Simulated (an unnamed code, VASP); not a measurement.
## Two plane-wave programs on CoSi4Ru3

File INCAR:

```
SYSTEM = CoSi4Ru3
PREC = Accurate
ENCUT = 600
EDIFF = 1E-6
ISMEAR = 0
SIGMA = 0.1
LREAL = .False.
LASPH = .True.
NELM = 200
ALGO = Normal
ISIF = 2
LWAVE = .False.
LCHARG = .True.
ISPIN = 2
MAGMOM = 3 0 0 0 0 0 0 0
LORBIT = 11
LMAXMIX = 4
GGA = PE
LELF = .True.
LVHAR = .True.
NBANDS = 48
GGA_COMPAT = .False.
```

File KPOINTS:

```
regular mesh
0
Gamma
  4 4 4
  0 0 0
```

POSCAR

```
CoSi4Ru3
1.0
   -3.0307800600      3.0307800600      3.0307800600
    3.0307800600     -3.0307800600      3.0307800600
    3.0307800600      3.0307800600     -3.0307800600
Co Si Ru
1 4 3
Direct
    0.0000000000      0.0000000000      0.0000000000
    0.5000000000      0.5000000000      0.5000000000
    0.0000000000      0.5000000000      0.0000000000
    0.5000000000      0.0000000000      0.0000000000
    0.0000000000      0.0000000000      0.5000000000
    0.5000000000      0.0000000000      0.5000000000
    0.0000000000      0.5000000000      0.5000000000
    0.5000000000      0.5000000000      0.0000000000
```

Input for the unnamed code:

```yaml
crystal:
  lattice:
    - [-3.03078006, 3.03078006, 3.03078006]
    - [3.03078006, -3.03078006, 3.03078006]
    - [3.03078006, 3.03078006, -3.03078006]
  atoms:
    - { symbol: Co, position: [0.0, 0.0, 0.0], spin: 3.0 }
    - { symbol: Si, position: [0.5, 0.5, 0.5] }
    - { symbol: Si, position: [0.0, 0.5, 0.0] }
    - { symbol: Si, position: [0.5, 0.0, 0.0] }
    - { symbol: Si, position: [0.0, 0.0, 0.5] }
    - { symbol: Ru, position: [0.5, 0.0, 0.5] }
    - { symbol: Ru, position: [0.0, 0.5, 0.5] }
    - { symbol: Ru, position: [0.5, 0.5, 0.0] }
basis:
  ecutwfc: 420
kpoints:
  mp_grid: { grid: [4, 4, 4] }
hamiltonian:
  xc: pbe
scf:
  occupations: { method: gaussian, width: 0.1 }
  lower_state_search: "off"
output:
  forces: true
  stress: true
  eigenvalues: true
  populations: true
magnetization:
  spin_polarized: true
```

Alike in both runs: task single point; functional PBE; k mesh 4 × 4 × 4; occupations gaussian, width 0.1 eV; collinear spin.

```csv
,VASP,unnamed code
version,VASP 6.6.1,unnamed code
potentials or method,"VASP PAW PBE potentials, release 64 (Co, Si, Ru_pv)","scalar-relativistic, plane waves, PAW"
plane-wave cutoff (eV),600,420
valence electrons in the cell,67,81
```

```tsv
	VASP	unnamed code	unnamed code less VASP
gap on the k mesh at the Fermi level (eV)	none	none	-
pressure (GPa)	-22.3	-22.2	+0.06
net moment per atom (μB)	0.12	0.12	-0.001
size of the moment on the site where the two differ most (μB)	0.88	0.89	+0.017
```

Site moments also hang on the region over which each program counts them. A gap of «none» marks a metal or a gap that the smearing closes. VASP's potentials hold 67 valence electrons a cell and the unnamed code's 81, so a difference there can come from the potentials and not from the codes.

The k mesh is coarse, so the values compare programs but aren't converged.

How long it took:

- unnamed code: 9.9 s of wall time on 1 thread of an Arm Neoverse V2, started by `dft run input.yaml --threads 1 --pin off --max-ram 2560MiB --backend cpu --events-out ev --progress --plain --runs-dir out`.

Each run was timed once on a shared host, so it is rough. A time includes anything else that the run computed. The unnamed code was a development build.
